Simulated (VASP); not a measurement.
A run of VASP 6.6.1 is set up as follows.

Contents of INCAR:

```
SYSTEM = NaH
PREC     = Accurate       ! precision mode
ENCUT    = 520            ! plane-wave cutoff, eV
EDIFF    = 1E-6           ! SCF threshold, eV
ISMEAR   = 0              ! smearing method
SIGMA    = 0.05           ! smearing width, eV
LREAL    = .False.        ! projectors in reciprocal space
LASPH    = .True.         ! aspherical terms in the spheres
NELM     = 80             ! most SCF steps
ALGO     = Normal         ! electronic algorithm
ISIF     = 2              ! what is computed and relaxed
LWAVE    = .False.        ! write WAVECAR
LCHARG   = .False.        ! write CHGCAR
GGA      = CA             ! functional
NBANDS   = 11             ! bands
```

File KPOINTS:

```
Automatic mesh
0
Gamma
  12 12 12
  0 0 0
```

The input POSCAR:

```
NaH
1.0
    2.9922942333     -0.3202086080     -0.3202086080
   -0.3202086080      2.9922942333     -0.3202086080
   -0.3202086080     -0.3202086080      2.9922942333
Na H
1 1
Direct
    0.0000000000      0.0000000000      0.0000000000
    0.5000000000      0.5000000000      0.5000000000
```

Potentials or basis: VASP PAW LDA potentials, release 64 (Na_pv, H).

Command:

```bash
$ cat potpaw_LDA.64/Na_pv/POTCAR potpaw_LDA.64/H/POTCAR > POTCAR
$ mpirun -np 1 vasp_std > vasp.out
```

**Question.** What does it give for the band gap on the k mesh?

**Answer.** 1.46 eV (least direct gap 4.30 eV).

**Question.** Predict the pressure.

**Answer.** 1.5 GPa.

Stress tensor (GPa, compression positive):
```
1.48 2.38 2.38
2.38 1.48 2.38
2.38 2.38 1.48
```

 A k mesh can miss the band edges.

The LDA single point behind this (2 atoms in its input) took 24 s (wall time) on one MPI rank of Intel Xeon Platinum 8259CL (Skylake/Cascade Lake). The host was shared with other jobs, which can slow a run.
